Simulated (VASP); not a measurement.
Runs of VASP 6.6.1 on Se. The structure is that of space group P6/mmm (No. 191), or close to it. The cells are those of the table. This isn't the form of Se at room conditions, which is trigonal, of chains.

```csv
task,cell,gap on the mesh (eV),pressure (GPa)
single point,"a = 2.227, b = 2.227, c = 2.072 Å, angles 90.0, 90.0, 120.0°, 1 atom",none,410.7
single point,"a = 2.316, b = 2.316, c = 2.155 Å, angles 90.0, 90.0, 120.0°, 1 atom",none,(b)
relaxation of shape and atoms at fixed volume,"relaxed from a = 2.566, b = 2.566, c = 2.146 Å, angles 90.0, 90.0, 120.0°, 1 atom",none,141.5
single point,"a = 2.918, b = 2.918, c = 2.566 Å, angles 90.0, 90.0, 120.0°, 1 atom",none,14.3
single point,"a = 3.132, b = 3.132, c = 2.619 Å, angles 90.0, 90.0, 120.0°, 1 atom",none,(a)
single point,"a = 3.054, b = 3.054, c = 2.618 Å, angles 90.0, 90.0, 120.0°, 1 atom",none,3.2
relaxation of shape and atoms at fixed volume,"relaxed from a = 2.308, b = 2.308, c = 1.930 Å, angles 90.0, 90.0, 120.0°, 1 atom",none,410.7
single point,"a = 2.484, b = 2.484, c = 2.291 Å, angles 90.0, 90.0, 120.0°, 1 atom",none,141.6
```

Alike in all rows: level PBE; potentials or basis VASP PAW PBE potentials, release 64 (Se); no spin polarisation; k mesh 16 × 16 × 15; smearing fermi-dirac 0.1 eV.

**Question.** Estimate the missing entries.

**Answer.** (a) 0.0; (b) 280.5.

Caveats: the cell stands under pressure (at least some runs).

A k mesh can miss the band edges, and the runs leave out spin-orbit coupling on Se.

A gap of «none» marks levels without a gap at the run's occupations.

Wall-clock times: PBE single point (6 runs), 8.6 to 22 s each; PBE cell relaxation (2 runs), 56 s to 2.1 min each. They ran on one MPI rank of Intel Xeon (Emerald Rapids) or Intel Xeon 8481C. Launch command: `mpirun -np 1 vasp_std > vasp.out`. The times give a sense of scale, and aren't a controlled comparison. The hosts were shared with other jobs.
